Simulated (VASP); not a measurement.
# Sn2Ge (I4/mcm) in VASP: single point with PBE

Aim: the single point of Sn2Ge with PBE.

All numbers are computed with VASP 6.6.1; they aren't measurements. Logs are shortened: lines on timing, memory, paths and dates and some standing lists are left out, and cuts for length are marked.

## (1) The cell of the first run

The structure is tetragonal, space group I4/mcm (No. 140). Conventional cell: a = 7.123 Å, b = 7.123 Å, c = 6.030 Å, α = 90.00°, β = 90.00°, γ = 90.00°. Within 4.1 Å of Sn (site symmetry m2m) lie 4 Ge at 3.09 Å and 11 Sn at 3.10 to 3.82 Å. Ge (site symmetry 422) has 2 Ge at 3.01 Å and 8 Sn at 3.09 Å within 4.0 Å.

The cell was generated, and may not be a known phase.

## (2) Single point, PBE

Input file INCAR:

```
  PREC = Accurate
  ENCUT = 500
  EDIFF = 1E-6
  ISMEAR = 0
  SIGMA = 0.2
  LREAL = F
  LASPH = T
  NELM = 120
  ALGO = Normal
  ISIF = 2
  LWAVE = F
  LCHARG = F
  GGA = PE
  NBANDS = 51
  GGA_COMPAT = F
```

Input file KPOINTS:

```
regular mesh
0
Gamma
  4 4 4
```

Input file POSCAR:

```
Sn2Ge
1.0
   -3.5617335688      3.5617335688      3.0148340334
    3.5617335688     -3.5617335688      3.0148340334
    3.5617335688      3.5617335688     -3.0148340334
Sn Ge
4 2
Direct
    0.6538247905      0.1538247905      0.8076495811
    0.1538247905      0.3461752095      0.5000000000
    0.3461752095      0.8461752095      0.1923504189
    0.8461752095      0.6538247905      0.5000000000
    0.2500000000      0.2500000000      0.0000000000
    0.7500000000      0.7500000000      0.0000000000
```

Potentials or basis: VASP PAW PBE potentials, release 64 (Sn_d, Ge_d).

The run is started by

```
cat potpaw_PBE.64/Sn_d/POTCAR potpaw_PBE.64/Ge_d/POTCAR > POTCAR
mpirun -np 1 vasp_std > vasp.out
```

OUTCAR:

```text
PREC = Accurate
   ENCUT = 500
   EDIFF = 1E-6
   ISMEAR = 0
   LREAL = F
   LASPH = T
   NELM = 120
   ISIF = 2
   GGA = PE

 ion  position               nearest neighbor table
   1  0.654  0.154  0.808-   5 3.09   6 3.09   5 3.09   6 3.09   3 3.10   3 3.58   3 3.58   2 3.73
                             4 3.73   4 3.73   2 3.73
   2  0.154  0.346  0.500-   6 3.09   5 3.09   5 3.09   6 3.09   4 3.10   4 3.58   4 3.58   1 3.73
                             3 3.73   1 3.73   3 3.73
   3  0.346  0.846  0.192-   5 3.09   6 3.09   5 3.09   6 3.09   1 3.10   1 3.58   1 3.58   4 3.73
                             2 3.73   2 3.73   4 3.73
   4  0.846  0.654  0.500-   5 3.09   6 3.09   6 3.09   5 3.09   2 3.10   2 3.58   2 3.58   1 3.73
                             3 3.73   1 3.73   3 3.73
   5  0.250  0.250  0.000-   1 3.09   3 3.09   3 3.09   1 3.09   4 3.09   2 3.09   4 3.09   2 3.09

   6  0.750  0.750  0.000-   1 3.09   3 3.09   3 3.09   1 3.09   4 3.09   4 3.09   2 3.09   2 3.09

  LATTYP: Found a body centered tetragonal cell.
 ALAT       =     7.1234671376
 C/A-ratio  =     0.8464513067

  Lattice vectors:

 A1 = (  -3.5617335688,   3.5617335688,   3.0148340334)
 A2 = (   3.5617335688,  -3.5617335688,   3.0148340334)
 A3 = (   3.5617335688,   3.5617335688,  -3.0148340334)

Analysis of symmetry for initial positions (statically):
=====================================================================
 Subroutine PRICEL returns:
 Original cell was already a primitive cell.

 Routine SETGRP: Setting up the symmetry group for a
 body centered tetragonal supercell.

 Subroutine GETGRP returns: Found 16 space group operations
 (whereof  8 operations were pure point group operations)
 out of a pool of 16 trial point group operations.

The static configuration has the point symmetry C_4h.
 The point group associated with its full space group is D_4h.

Analysis of symmetry for dynamics (positions and initial velocities):
=====================================================================
 Subroutine PRICEL returns:
 Original cell was already a primitive cell.

 Routine SETGRP: Setting up the symmetry group for a
 body centered tetragonal supercell.

 Subroutine GETGRP returns: Found 16 space group operations
 (whereof  8 operations were pure point group operations)
 out of a pool of 16 trial point group operations.

The dynamic configuration has the point symmetry C_4h.
 The point group associated with its full space group is D_4h.

 Subroutine INISYM returns: Found 16 space group operations
 (whereof  8 operations are pure point group operations),
 and found     1 'primitive' translations

----------------------------------------------------------------------------------------

                                     Primitive cell

  volume of cell :     152.9841

  direct lattice vectors                    reciprocal lattice vectors
    -3.561733569  3.561733569  3.014834033     0.000000000  0.140381079  0.165846609
     3.561733569 -3.561733569  3.014834033     0.140381079  0.000000000  0.165846609
     3.561733569  3.561733569 -3.014834033     0.140381079  0.140381079  0.000000000

  length of vectors
     5.870359127  5.870359127  5.870359127     0.217283098  0.217283098  0.198528825

  position of ions in fractional coordinates (direct lattice)
     0.653824791  0.153824791  0.807649581
     0.153824791  0.346175209  0.500000000
     0.346175209  0.846175209  0.192350419
     0.846175209  0.653824791  0.500000000
     0.250000000  0.250000000  0.000000000
     0.750000000  0.750000000  0.000000000

  ion indices of the primitive-cell ions
   primitive index   ion index
                 1           1
                 2           2
                 3           3
                 4           4
                 5           5
                 6           6

----------------------------------------------------------------------------------------

 KPOINTS: regular mesh

Automatic generation of k-mesh.
 Grid dimensions read from file:
 generate k-points for:    4    4    4

 Generating k-lattice:

  Cartesian coordinates                     Fractional coordinates (reciprocal lattice)
     0.000000000  0.035095270  0.041461652     0.250000000  0.000000000 -0.000000000
     0.035095270  0.000000000  0.041461652     0.000000000  0.250000000 -0.000000000
     0.035095270  0.035095270  0.000000000     0.000000000  0.000000000  0.250000000

  Length of vectors
     0.054320775  0.054320775  0.049632206

  Shift w.r.t. Gamma in fractional coordinates (k-lattice)
     0.000000000  0.000000000  0.000000000

 Subroutine IBZKPT returns following result:
 ===========================================

 Found     13 irreducible k-points:

 Following reciprocal coordinates:
            Coordinates               Weight
  0.000000  0.000000  0.000000      1.000000
  0.250000  0.000000 -0.000000      8.000000
  0.500000  0.000000 -0.000000      4.000000
  0.250000  0.250000 -0.000000      8.000000
  0.500000  0.250000  0.000000     16.000000
 -0.250000  0.250000  0.000000      4.000000
  0.500000  0.500000 -0.000000      2.000000
  0.250000  0.250000  0.250000      2.000000
 -0.250000  0.250000  0.250000      4.000000
  0.500000  0.500000  0.250000      4.000000
 -0.250000  0.500000  0.250000      8.000000
 -0.250000 -0.250000  0.250000      2.000000
  0.500000  0.500000  0.500000      1.000000
   k-points           NKPTS =     13   k-points in BZ     NKDIM =     13   number of bands    NBANDS=     51
   number of dos      NEDOS =    301   number of ions     NIONS =      6
   total plane-waves  NPLWV = 110592
   dimension x,y,z NGX =    48 NGY =   48 NGZ =   48
   dimension x,y,z NGXF=    96 NGYF=   96 NGZF=   96
   ions per type =               4   2
   NGX,Y,Z   is equivalent  to a cutoff of  13.59, 13.59, 13.59 a.u.
   NGXF,Y,Z  is equivalent  to a cutoff of  27.19, 27.19, 27.19 a.u.
 SYSTEM =  unknown system
   PREC   = accura    normal or accurate (medium, high low for compatibility)
   ISTART =      0    job   : 0-new  1-cont  2-samecut
   ICHARG =      2    charge: 1-file 2-atom 10-const
   ISPIN  =      1    spin polarized calculation?
   LNONCOLLINEAR =      F non collinear calculations
   LSORBIT =      F    spin-orbit coupling
   LASPH  =      T    aspherical Exc in radial PAW
   ENCUT  =  500.0 eV  36.75 Ry    6.06 a.u.  10.70 10.70 10.70*2*pi/ulx,y,z
   NELM   =    120;   NELMIN=  2; NELMDL= -5     # of ELM steps
   EDIFF  = 0.1E-05   stopping-criterion for ELM
   LREAL  =      F    real-space projection
   EDIFFG = 0.1E-04   stopping-criterion for IOM
   NSW    =      0    number of steps for IOM
   IBRION =     -1    ionic relax: 0-MD 1-quasi-New 2-CG
   NFREE  =      0    steps in history (QN), initial steepest desc. (CG)
   ISIF   =      2    stress and relaxation
   ISYM   =      2    0-nonsym 1-usesym 2-fastsym
   POTIM  = 0.5000    time-step for ionic-motion
   TEBEG  =    0.0;   TEEND  =   0.0 temperature during run
   PSTRESS=    0.0 pullay stress
   NELECT =      84.0000    total number of electrons
   NUPDOWN=      -1.0000    fix difference up-down
   EMIN   =  10.00;   EMAX   =-10.00  energy-range for DOS
   EFERMI =   0.00;   METHOD = LEGACY
   ISMEAR =     0;   SIGMA  =   0.20  broadening in eV -4-tet -1-fermi 0-gaus
   EFERMI_NEDOS =   21; number of points for ismear=-14 and -15
   IALGO  =     38    algorithm
   IMIX   =      4    mixing-type and parameters
     AMIX     =   0.40;   BMIX     =  1.00
     AMIX_MAG =   1.60;   BMIX_MAG =  1.00
  volume/ion in A,a.u.               =      25.50       172.06
  Fermi-wavevector in a.u.,A,eV,Ry     =   1.340559  2.533289 24.450998  1.797098
  Thomas-Fermi vector in A             =   2.468862
   LORBIT       =      0    0 simple, 1 ext, 2 COOP (PROOUT), +10 PAW based schemes
   GGA     = PE    functional components
   LHFCALC =     F    Hartree Fock is set to
   AEXX    =    0.0000 exact exchange contribution
   IVDW    =     0    specifies the selected vdW correction
   LEPSILON=     F    determine dielectric tensor
   LRPA    =     F    only Hartree local field effects (RPA)
 non-spin polarized calculation
 Gauss-broadening in eV      SIGMA  =   0.20
  energy-cutoff  :      500.00
  volume of cell :      152.98
 maximum number of plane-waves:      3902
 NGX is ok and might be reduce to    48
   NGX = 21   NGY = 21   NGZ = 21

 number of electron      83.9999973 magnetization

 Free energy of the ion-electron system (eV)
  ---------------------------------------------------
  ext. energy  EPLUGINS =         0.00000000
  ---------------------------------------------------
  free energy    TOTEN  =       -23.43705622 eV

  energy without entropy =      -23.36037592  energy(sigma->0) =      -23.39871607

 E-fermi :   7.1933     XC(G=0): -10.3748

 val. band max:        7.1720869235   @ k =   0.2500   0.0000  -0.0000
 cond. band min:       7.2181413743   @ k =  -0.2500   0.2500   0.0000
 fundamental gap:      0.0460544508
 Fermi energy:         7.1932761012

 k-point     1 :       0.0000    0.0000    0.0000
  band No.  band energies     occupation
      1     -17.3821      2.00000
      2     -17.3557      2.00000
      3     -17.3557      2.00000
      4     -17.3336      2.00000
      5     -17.3324      2.00000
      6     -17.3301      2.00000
[... 43 lines left out ...]
     50      12.8419      0.00000
     51      13.3644      0.00000

 k-point     2 :       0.2500    0.0000   -0.0000
  band No.  band energies     occupation
      1     -17.3697      2.00000
      2     -17.3511      2.00000
      3     -17.3511      2.00000
      4     -17.3331      2.00000
      5     -17.3323      2.00000
      6     -17.3306      2.00000
[... 43 lines left out ...]
     50      11.9116      0.00000
     51      12.5021      0.00000

 k-point     3 :       0.5000    0.0000   -0.0000
  band No.  band energies     occupation
      1     -17.3401      2.00000
      2     -17.3401      2.00000
      3     -17.3400      2.00000
      4     -17.3400      2.00000
      5     -17.3399      2.00000
      6     -17.3399      2.00000
[... 529 lines left out ...]
     50      11.3230      0.00000
     51      11.3237      0.00000

 k-point    13 :       0.5000    0.5000    0.5000
  band No.  band energies     occupation
      1     -17.3816      2.00000
      2     -17.3555      2.00000
      3     -17.3555      2.00000
      4     -17.3339      2.00000
      5     -17.3334      2.00000
      6     -17.3304      2.00000
[... 43 lines left out ...]
     50      11.4307      0.00000
     51      11.4411      0.00000

------------------------ aborting loop because EDIFF is reached ----------------------------------------

  FORCE on cell =-STRESS in cart. coord.  units (eV):
  Direction    XX          YY          ZZ          XY          YZ          ZX
  --------------------------------------------------------------------------------------
  -------------------------------------------------------------------------------------
  Total        0.0790567      0.0790567      0.5763117      0.0000000     -0.0000000     -0.0000000
  in kB        0.8279484      0.8279484      6.0356184      0.0000000     -0.0000000     -0.0000000
  external PRESSURE =       2.5638384 kB  Pullay stress =       0.0000000 kB

 VOLUME and BASIS-vectors are now :
 -----------------------------------------------------------------------------
  energy-cutoff  :      500.00
  volume of cell :      152.98
      direct lattice vectors                 reciprocal lattice vectors
    -3.561733569  3.561733569  3.014834033     0.000000000  0.140381079  0.165846609
     3.561733569 -3.561733569  3.014834033     0.140381079  0.000000000  0.165846609
     3.561733569  3.561733569 -3.014834033     0.140381079  0.140381079  0.000000000

 POSITION                                       TOTAL-FORCE (eV/Angst)
 -----------------------------------------------------------------------------------
      1.09577      4.65750     -0.00000         0.000265      0.000265      0.000000
      2.46597      1.09577      0.00000        -0.000265      0.000265      0.000000
      2.46597     -1.09577      3.01483        -0.000265     -0.000265     -0.000000
      1.09577      2.46597      3.01483         0.000265     -0.000265     -0.000000
      0.00000      0.00000      1.50742        -0.000000     -0.000000      0.000000
      0.00000      0.00000      4.52225        -0.000000      0.000000      0.000000
 -----------------------------------------------------------------------------------
    total drift:                                0.000000      0.000000      0.000000

  FREE ENERGIE OF THE ION-ELECTRON SYSTEM (eV)
  ---------------------------------------------------
  free  energy   TOTEN  =       -23.4370562195 eV

  energy  without entropy=      -23.3603759191  energy(sigma->0) =      -23.39871607
```

It used 100 s of CPU time on 1 thread of Intel(R) Xeon(R) Processor (Emerald Rapids) (shared host).

Results:

```
Free energy            : -23.4371 eV
Pressure               : 0.3 GPa
Band gap on the k mesh : zero (bands 42 and 43 overlap by 2.40 eV)
```

Stress tensor (GPa, compression positive):
```
0.08 0.00 0.00
0.00 0.08 0.00
0.00 0.00 0.60
```

Caveat: spin-orbit coupling is left out, which moves the levels of the heavy elements.

The gap in the log of VASP goes by the Fermi energy; the results here count the filled bands.